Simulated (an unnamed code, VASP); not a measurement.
## P in VASP and in the unnamed code

File INCAR:

```
PREC = Accurate
ENCUT = 520
EDIFF = 1E-7
ISMEAR = -1
SIGMA = 0.02
LREAL = False
LASPH = True
NELM = 100
ALGO = Normal
ISIF = 2
LWAVE = False
LCHARG = True
LDIPOL = True
IDIPOL = 3
DIPOL = 0.5 0.5 0.341
GGA = PE
LELF = True
LVHAR = True
LVACPOTAV = True
NBANDS = 18
```

File KPOINTS:

```
regular mesh
0
Gamma
  6 8 1
```

File POSCAR:

```
P
1.0
    4.6275012813      0.0000000000      0.0000000000
    0.0000000000      3.3906235782      0.0000000000
    0.0000000000      0.0000000000     27.8195791164
P
4
Direct
    0.0925356769      0.0000000000      0.3787938536
    0.4074643231      0.5000000000      0.3787938536
    0.5925356769      0.5000000000      0.3041783769
    0.9074643231      0.0000000000      0.3041783769
```

Input for the unnamed code:

```yaml
crystal:
  lattice:
    - [4.6275012813, 0.0, 0.0]
    - [0.0, 3.3906235782, 0.0]
    - [0.0, 0.0, 27.8195791164]
  atoms:
    - { symbol: P, position: [0.0925356769, 0.0, 0.3787938536] }
    - { symbol: P, position: [0.4074643231, 0.5, 0.3787938536] }
    - { symbol: P, position: [0.5925356769, 0.5, 0.3041783769] }
    - { symbol: P, position: [0.9074643231, 0.0, 0.3041783769] }
  periodic: [true, true, false]
kpoints:
  mp_grid: { grid: [6, 8, 1] }
  band_path:
    path:
      - [0.0, 0.0, 0.0]
      - [0.5, 0.0, 0.0]
      - [0.5, 0.5, 0.0]
      - [0.0, 0.5, 0.0]
      - [0.0, -0.013021, 0.0]
    npoints: 1
hamiltonian:
  xc: pbe
scf:
  occupations: { method: fermi_dirac, width: 0.02 }
  n_extra_bands: 5
output:
  forces: true
  stress: true
  eigenvalues: true
```

Change from the starting cell: uniaxial_y strain +3.0%.

Alike in both runs: task single point; functional PBE; k mesh 6 × 8 × 1; occupations fermi-dirac, width 0.02 eV; no spin polarisation.

|  | VASP | unnamed code |
| --- | --- | --- |
| version | VASP 6.6.1 | unnamed code |
| potentials or method | VASP PAW PBE potentials, release 64 (P) | plane waves, PAW |
| plane-wave cutoff (eV) | 520 | 420 |
| valence electrons in the cell | 20 | 20 |

```tsv
	VASP	unnamed code	unnamed code less VASP
gap on the k mesh at the Fermi level (eV)	1.10	1.08	-0.017
rms of the force components (eV/Å)	0.109	0.134	+0.0250
```

Atom by atom the forces differ by 0.026 eV/Å (rms over components). With one functional, cell and mesh, what is left measures potentials, basis and numerics.

How long it took:

- unnamed code: 4.3 s of wall time on 2 threads of an AMD EPYC 7R13 (Zen 3), started by `dft run input.yaml --threads 2 --pin off --max-ram 20275MiB --backend cpu --events-out ev --progress --plain --runs-dir out`.

Each time is that of a single run on a host shared with other jobs, which can slow it. A run may also have computed things that aren't shown. The unnamed code was a development build.
